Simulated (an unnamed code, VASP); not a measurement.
SiO2: VASP beside the unnamed code

```
CELL_PARAMETERS angstrom
4.92073 0.00000 0.00000
-2.46037 4.26148 0.00000
0.00000 0.00000 5.41468
ATOMIC_POSITIONS crystal
Si 0.46886 0.00000 0.66667
Si 0.00000 0.46886 0.33333
Si 0.53114 0.53114 0.00000
O 0.26918 0.41321 0.21555
O 0.58679 0.85597 0.88221
O 0.14403 0.73082 0.54888
O 0.41321 0.26918 0.78445
O 0.85597 0.58679 0.11779
O 0.73082 0.14403 0.45112
```

Alike in both runs: functional r2SCAN; k mesh 6 × 6 × 4; occupations gaussian, width 0.02 eV; no spin polarisation.

The unnamed code relaxed the structure, and its values are those at the end. VASP's run is a single point on that final structure, the one shown.

|  | VASP | unnamed code |
| --- | --- | --- |
| version | VASP 6.6.1 | unnamed code |
| potentials or method | VASP PAW PBE potentials, release 64 (Si, O), cutoff 520 eV | scalar-relativistic, plane waves, PAW |
| valence electrons in the cell | 48 | 48 |

```csv
,VASP,unnamed code,unnamed code less VASP
gap on the k mesh at the Fermi level (eV),6.60,6.60,-0.001
least direct gap on the mesh (eV),6.91,6.90,-0.004
pressure (GPa),0.2,0.0,-0.23
rms of the force components (eV/Å),0.005,0.002,-0.0031
```

VASP's potentials were made for PBE, not for r2SCAN.

How long it took:

- unnamed code: 26 s of wall time on 2 threads of an Intel Xeon 6975P-C (Granite Rapids), started by `dft run input.yaml --threads 2 --pin off --max-ram 5120MiB --backend cpu --events-out ev --progress --plain --runs-dir out`.

Each time is that of a single run on a shared host, so it is rough. The unnamed code's time covers its whole relaxation, of 5 steps. The unnamed code was a development build.
